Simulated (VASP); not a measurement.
The system is Fe.

```
CELL_PARAMETERS angstrom
-1.44600 1.44600 1.44600
1.44600 -1.44600 1.44600
1.44600 1.44600 -1.44600
ATOMIC_POSITIONS crystal
Fe 0.00000 0.00000 0.00000
```

Program: VASP 6.6.1. Alike in all runs: task single point; level PBEsol; potentials or basis VASP PAW PBE potentials, release 64 (Fe); spin collinear, ferromagnetic start; cell as given; k mesh 13 × 13 × 13; cutoff (eV) 600; smearing gaussian 0.1 eV.

**Question.** Order these runs on this cell by their pressure, lowest first.
A. fixed moment (μB) 0.52
B. 
C. fixed moment (μB) 1.04
D. fixed moment (μB) 1.56

**Answer.** A (-34.5 GPa), C (-31.9 GPa), D (-28.3 GPa), B (-18.1 GPa).

Caveats: the cell stands under tension; the PAW data sets were made with another functional, which shifts forces and pressure a little; the total moment is fixed, so each spin has its own Fermi level and the state may be an excited one (at least some runs).

Cost: 4 timed runs behind this (PBEsol single point) took 28 to 33 s of wall time each, on one MPI rank of Intel Xeon 8481C. Launch command: `mpirun -np 1 vasp_std > vasp.out`. The hosts were shared, so the times are rough.
